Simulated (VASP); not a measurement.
# Zr in VASP: single point with PBE

Aim: the single point of Zr with PBE.

Program: VASP 6.6.1. These are calculated values, not measurements. Logs are shortened: lines on timing, memory, paths and dates and some standing lists are left out, and cuts for length are marked.

**1. The cell of the first run**

The cell holds a slab with vacuum, 4 atoms: a = 3.233 Å, b = 3.233 Å, c = 24.682 Å, α = 90.00°, β = 90.00°, γ = 120.00°.

**2. Single point, PBE**

INCAR reads:

```
  ALGO = Normal
  DIPOL = 0.5 0.5 0.319
  EDIFF = 1E-6
  ENCUT = 400
  GGA = PE
  GGA_COMPAT = F
  IDIPOL = 3
  ISIF = 2
  ISMEAR = 0
  LASPH = T
  LCHARG = F
  LDIPOL = T
  LREAL = F
  LWAVE = F
  NBANDS = 32
  NELM = 120
  NELMDL = -8
  PREC = Accurate
  SIGMA = 0.1
```

KPOINTS reads:

```
k-points
0
Gamma
  9 9 1
```

POSCAR reads:

```
Zr
1.0
    3.2327898571      0.0000000000      0.0000000000
   -1.6163949286      2.7996781414      0.0000000000
    0.0000000000      0.0000000000     24.6820671913
Zr
4
Direct
    0.6666666667      0.3333333333      0.1620609801
    0.3333333333      0.6666666667      0.2667750558
    0.6666666667      0.3333333333      0.3743912263
    0.3333333333      0.6666666667      0.4733018147
```

Potentials or basis: VASP PAW PBE potentials, release 64 (Zr_sv).

The run is started by

```console
cat potpaw_PBE.64/Zr_sv/POTCAR > POTCAR
mpirun -np 1 vasp_std > vasp.out
```

OUTCAR:

```text
EDIFF = 1E-6
   ENCUT = 400
   GGA = PE
   ISIF = 2
   ISMEAR = 0
   LASPH = T
   LREAL = F
   NELM = 120
   NELMDL = -8
   PREC = Accurate

 ion  position               nearest neighbor table
   1  0.667  0.333  0.162-   2 3.19   2 3.19   2 3.19
   2  0.333  0.667  0.267-   1 3.19   1 3.19   1 3.19   3 3.25   3 3.25   3 3.25
   3  0.667  0.333  0.374-   4 3.07   4 3.07   4 3.07   2 3.25   2 3.25   2 3.25
   4  0.333  0.667  0.473-   3 3.07   3 3.07   3 3.07

  LATTYP: Found a hexagonal cell.
 ALAT       =     3.2327898571
 C/A-ratio  =     7.6349123458

  Lattice vectors:

 A1 = (   3.2327898571,   0.0000000000,   0.0000000000)
 A2 = (  -1.6163949286,   2.7996781414,   0.0000000000)
 A3 = (   0.0000000000,   0.0000000000,  24.6820671913)

Analysis of symmetry for initial positions (statically):
=====================================================================
 Subroutine PRICEL returns:
 Original cell was already a primitive cell.

 Routine SETGRP: Setting up the symmetry group for a
 hexagonal supercell.

 Subroutine GETGRP returns: Found  6 space group operations
 (whereof  6 operations were pure point group operations)
 out of a pool of 24 trial point group operations.

The static configuration has the point symmetry C_3v.

Analysis of symmetry for dynamics (positions and initial velocities):
=====================================================================
 Subroutine PRICEL returns:
 Original cell was already a primitive cell.

 Routine SETGRP: Setting up the symmetry group for a
 hexagonal supercell.

 Subroutine GETGRP returns: Found  6 space group operations
 (whereof  6 operations were pure point group operations)
 out of a pool of 24 trial point group operations.

The dynamic configuration has the point symmetry C_3v.

 Subroutine INISYM returns: Found  6 space group operations
 (whereof  6 operations are pure point group operations),
 and found     1 'primitive' translations

----------------------------------------------------------------------------------------

                                     Primitive cell

  volume of cell :     223.3917

  direct lattice vectors                    reciprocal lattice vectors
     3.232789857  0.000000000  0.000000000     0.309330344  0.178591958  0.000000000
    -1.616394929  2.799678141  0.000000000     0.000000000  0.357183915  0.000000000
     0.000000000  0.000000000 24.682067191     0.000000000  0.000000000  0.040515245

  length of vectors
     3.232789857  3.232789857 24.682067191     0.357183915  0.357183915  0.040515245

  position of ions in fractional coordinates (direct lattice)
     0.666666667  0.333333333  0.162060980
     0.333333333  0.666666667  0.266775056
     0.666666667  0.333333333  0.374391226
     0.333333333  0.666666667  0.473301815

  ion indices of the primitive-cell ions
   primitive index   ion index
                 1           1
                 2           2
                 3           3
                 4           4

----------------------------------------------------------------------------------------

 KPOINTS: k-points

Automatic generation of k-mesh.
 Grid dimensions read from file:
 generate k-points for:    9    9    1

 Generating k-lattice:

  Cartesian coordinates                     Fractional coordinates (reciprocal lattice)
     0.034370038  0.019843551  0.000000000     0.111111111  0.000000000  0.000000000
     0.000000000  0.039687102  0.000000000     0.000000000  0.111111111  0.000000000
     0.000000000  0.000000000  0.040515245     0.000000000  0.000000000  1.000000000

  Length of vectors
     0.039687102  0.039687102  0.040515245

  Shift w.r.t. Gamma in fractional coordinates (k-lattice)
     0.000000000  0.000000000  0.000000000

 Subroutine IBZKPT returns following result:
 ===========================================

 Found     12 irreducible k-points:

 Following reciprocal coordinates:
            Coordinates               Weight
  0.000000  0.000000  0.000000      1.000000
  0.111111  0.000000  0.000000      6.000000
  0.222222  0.000000  0.000000      6.000000
  0.333333  0.000000  0.000000      6.000000
  0.444444  0.000000  0.000000      6.000000
  0.111111  0.111111  0.000000      6.000000
  0.222222  0.111111  0.000000     12.000000
  0.333333  0.111111  0.000000     12.000000
  0.444444  0.111111  0.000000      6.000000
  0.222222  0.222222  0.000000      6.000000
  0.333333  0.222222  0.000000     12.000000
  0.333333  0.333333  0.000000      2.000000
   k-points           NKPTS =     12   k-points in BZ     NKDIM =     12   number of bands    NBANDS=     32
   number of dos      NEDOS =    301   number of ions     NIONS =      4
   total plane-waves  NPLWV =  93312
   dimension x,y,z NGX =    24 NGY =   24 NGZ =  162
   dimension x,y,z NGXF=    48 NGYF=   48 NGZF=  324
   ions per type =               4
   NGX,Y,Z   is equivalent  to a cutoff of  12.34, 12.34, 10.91 a.u.
   NGXF,Y,Z  is equivalent  to a cutoff of  24.68, 24.68, 21.82 a.u.
 SYSTEM =  unknown system
   PREC   = accura    normal or accurate (medium, high low for compatibility)
   ISTART =      0    job   : 0-new  1-cont  2-samecut
   ICHARG =      2    charge: 1-file 2-atom 10-const
   ISPIN  =      1    spin polarized calculation?
   LNONCOLLINEAR =      F non collinear calculations
   LSORBIT =      F    spin-orbit coupling
   LASPH  =      T    aspherical Exc in radial PAW
   ENCUT  =  400.0 eV  29.40 Ry    5.42 a.u.   5.27  5.27 40.25*2*pi/ulx,y,z
   NELM   =    120;   NELMIN=  2; NELMDL= -8     # of ELM steps
   EDIFF  = 0.1E-05   stopping-criterion for ELM
   LREAL  =      F    real-space projection
   EDIFFG = 0.1E-04   stopping-criterion for IOM
   NSW    =      0    number of steps for IOM
   IBRION =     -1    ionic relax: 0-MD 1-quasi-New 2-CG
   NFREE  =      0    steps in history (QN), initial steepest desc. (CG)
   ISIF   =      2    stress and relaxation
   ISYM   =      2    0-nonsym 1-usesym 2-fastsym
   POTIM  = 0.5000    time-step for ionic-motion
   TEBEG  =    0.0;   TEEND  =   0.0 temperature during run
   PSTRESS=    0.0 pullay stress
   NELECT =      48.0000    total number of electrons
   NUPDOWN=      -1.0000    fix difference up-down
   EMIN   =  10.00;   EMAX   =-10.00  energy-range for DOS
   EFERMI =   0.00;   METHOD = LEGACY
   ISMEAR =     0;   SIGMA  =   0.10  broadening in eV -4-tet -1-fermi 0-gaus
   EFERMI_NEDOS =   21; number of points for ismear=-14 and -15
   IALGO  =     38    algorithm
   IMIX   =      4    mixing-type and parameters
     AMIX     =   0.40;   BMIX     =  1.00
     AMIX_MAG =   1.60;   BMIX_MAG =  1.00
  volume/ion in A,a.u.               =      55.85       376.88
  Fermi-wavevector in a.u.,A,eV,Ry     =   0.980542  1.852956 13.081493  0.961463
  Thomas-Fermi vector in A             =   2.111480
   LORBIT       =      0    0 simple, 1 ext, 2 COOP (PROOUT), +10 PAW based schemes
   GGA     = PE    functional components
   LHFCALC =     F    Hartree Fock is set to
   AEXX    =    0.0000 exact exchange contribution
   IVDW    =     0    specifies the selected vdW correction
   LEPSILON=     F    determine dielectric tensor
   LRPA    =     F    only Hartree local field effects (RPA)
 non-spin polarized calculation
 Gauss-broadening in eV      SIGMA  =   0.10
  energy-cutoff  :      400.00
  volume of cell :      223.39
 maximum number of plane-waves:      4085
 NGX is ok and might be reduce to    24

 dipolmoment           0.000000      0.000000      0.000110 electrons x Angstroem

 number of electron      48.0000001 magnetization

 dipolmoment           0.000000      0.000000     -0.000930 electrons x Angstroem

 Free energy of the ion-electron system (eV)
  ---------------------------------------------------
  ext. energy  EPLUGINS =         0.00000000
  ---------------------------------------------------
  free energy    TOTEN  =       -32.23025689 eV

  energy without entropy =      -32.19021624  energy(sigma->0) =      -32.21023657

 E-fermi :   1.4405     XC(G=0):  -5.4570

 val. band max:        1.3840326247   @ k =   0.1111   0.0000   0.0000
 cond. band min:       1.4514688546   @ k =   0.1111   0.1111   0.0000
 fundamental gap:      0.0674362299
 Fermi energy:         1.4404767167

 k-point     1 :       0.0000    0.0000    0.0000
  band No.  band energies     occupation
      1     -47.6283      2.00000
      2     -47.5724      2.00000
      3     -47.2793      2.00000
      4     -47.1926      2.00000
      5     -25.9144      2.00000
      6     -25.8228      2.00000
[... 24 lines left out ...]
     31       2.6344      0.00000
     32       2.7749      0.00000

 k-point     2 :       0.1111    0.0000    0.0000
  band No.  band energies     occupation
      1     -47.6183      2.00000
      2     -47.5619      2.00000
      3     -47.2690      2.00000
      4     -47.1847      2.00000
      5     -25.8881      2.00000
      6     -25.8094      2.00000
[... 24 lines left out ...]
     31       2.6710      0.00000
     32       2.7347      0.00000

 k-point     3 :       0.2222    0.0000    0.0000
  band No.  band energies     occupation
      1     -47.5931      2.00000
      2     -47.5351      2.00000
      3     -47.2427      2.00000
      4     -47.1649      2.00000
      5     -25.8237      2.00000
      6     -25.7815      2.00000
[... 24 lines left out ...]
     31       3.1242      0.00000
     32       3.4313      0.00000

 k-point     4 :       0.3333    0.0000    0.0000
  band No.  band energies     occupation
      1     -47.5642      2.00000
      2     -47.5044      2.00000
      3     -47.2122      2.00000
      4     -47.1426      2.00000
      5     -25.8102      2.00000
      6     -25.7893      2.00000
[... 234 lines left out ...]
     31       3.7629      0.00000
     32       3.9188      0.00000

 k-point    11 :       0.3333    0.2222    0.0000
  band No.  band energies     occupation
      1     -47.5370      2.00000
      2     -47.4754      2.00000
      3     -47.1828      2.00000
      4     -47.1221      2.00000
      5     -25.8417      2.00000
      6     -25.8274      2.00000
[... 24 lines left out ...]
     31       3.8711      0.00000
     32       4.5486      0.00000

 k-point    12 :       0.3333    0.3333    0.0000
  band No.  band energies     occupation
      1     -47.5319      2.00000
      2     -47.4700      2.00000
      3     -47.1773      2.00000
      4     -47.1183      2.00000
      5     -25.7572      2.00000
      6     -25.7532      2.00000
[... 24 lines left out ...]
     31       3.9072      0.00000
     32       4.6974      0.00000

------------------------ aborting loop because EDIFF is reached ----------------------------------------

 vacuum level on the upper side and lower side of the slab       (xc-potential included)        -0.213        -0.197

  FORCE on cell =-STRESS in cart. coord.  units (eV):
  Direction    XX          YY          ZZ          XY          YZ          ZX
  --------------------------------------------------------------------------------------
  -------------------------------------------------------------------------------------
  Total       -2.1664402     -2.1664402     -1.4172004      0.0000000      0.0000000      0.0000000
  in kB      -15.5378233    -15.5378233    -10.1642361      0.0000000      0.0000000      0.0000000
  external PRESSURE =     -13.7466276 kB  Pullay stress =       0.0000000 kB

 VOLUME and BASIS-vectors are now :
 -----------------------------------------------------------------------------
  energy-cutoff  :      400.00
  volume of cell :      223.39
      direct lattice vectors                 reciprocal lattice vectors
     3.232789857  0.000000000  0.000000000     0.309330344  0.178591958  0.000000000
    -1.616394929  2.799678141  0.000000000     0.000000000  0.357183915  0.000000000
     0.000000000  0.000000000 24.682067191     0.000000000  0.000000000  0.040515245

 POSITION                                       TOTAL-FORCE (eV/Angst)
 -----------------------------------------------------------------------------------
      1.61639      0.93323      4.00000         0.000000     -0.000000      0.505894
     -0.00000      1.86645      6.58456        -0.000000      0.000000     -0.513996
      1.61639      0.93323      9.24075         0.000000     -0.000000     -0.002594
     -0.00000      1.86645     11.68207         0.000000     -0.000000      0.010696
 -----------------------------------------------------------------------------------
    total drift:                                0.000000     -0.000000      0.000031

  FREE ENERGIE OF THE ION-ELECTRON SYSTEM (eV)
  ---------------------------------------------------
  free  energy   TOTEN  =       -32.2302568894 eV

  energy  without entropy=      -32.1902162427  energy(sigma->0) =      -32.21023657

 vacuum level on the upper side and lower side of the slab         5.451         5.465
```

Run time: 3.7 min. Hardware: 1 thread of Intel Xeon 8481C, shared host; peak memory 0.29 GiB.

What came out:

| Property | Result |
| --- | --- |
| Free energy | -32.2303 eV |
| Largest force | 0.514 eV/Å |
| Band gap on the k mesh | zero (bands 24 and 25 overlap by 1.17 eV) |

Forces in eV/Å, atoms in the order of the input:
```
Zr   0.000  0.000  0.506
Zr   0.000  0.000 -0.514
Zr   0.000  0.000 -0.003
Zr   0.000  0.000  0.011
```

Levels at points of the mesh, in eV from the Fermi level:
```tsv
k point	band 20	band 21	band 22	band 23	band 24	band 25	band 26	band 27
(0.00, 0.00, 0.00)	-3.04	-0.25	0.03	0.53	0.64	0.74	0.74	0.84
```

The gap in the log of VASP goes by the Fermi energy; the results here count the filled bands.